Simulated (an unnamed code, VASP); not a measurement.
**One calculation of YN, two programs**

```
CELL_PARAMETERS angstrom
0.00000 2.43850 2.43850
2.43850 0.00000 2.43850
2.43850 2.43850 0.00000
ATOMIC_POSITIONS crystal
Y 0.00000 0.00000 0.00000
N 0.50000 0.50000 0.50000
```

Alike in both runs: task single point; functional PBE; k mesh 9 × 9 × 9; occupations gaussian, width 0.019 eV; no spin polarisation.

```csv
,VASP,unnamed code
version,VASP 6.6.1,unnamed code
potentials or method,"VASP PAW PBE potentials, release 64 (Y_sv, N)",unnamed-code PAW
plane-wave cutoff (eV),600,420
valence electrons in the cell,16,16
```

The unnamed code gave:

| Item | Value |
| --- | --- |
| gap on the k mesh at the Fermi level (eV) | 0.24 |
| least direct gap on the mesh (eV) | 0.64 |
| pressure (GPa) | 3.0 |

Q: Estimate VASP's values.

A: gap on the k mesh at the Fermi level (eV): 0.23; least direct gap on the mesh (eV): 0.64; pressure (GPa): 2.7.

With one functional, cell and mesh, what is left measures potentials, basis and numerics.

Noted on the unnamed code's run: odd divisions of the mesh miss points on the zone boundary, where band edges often lie, so the gap on the mesh can be too wide.

Cost of the runs:

- unnamed code: 0.46 s of wall time on 2 threads of an Arm Neoverse V2, started by `dft run input.yaml --threads 2 --pin off --max-ram 5632MiB --backend cpu --events-out ev --progress --plain --runs-dir out`.

Each time is that of a single run on a shared host, so it is rough. A time includes anything else that the run computed. The unnamed code was a development build. These times show the scale of the cost.
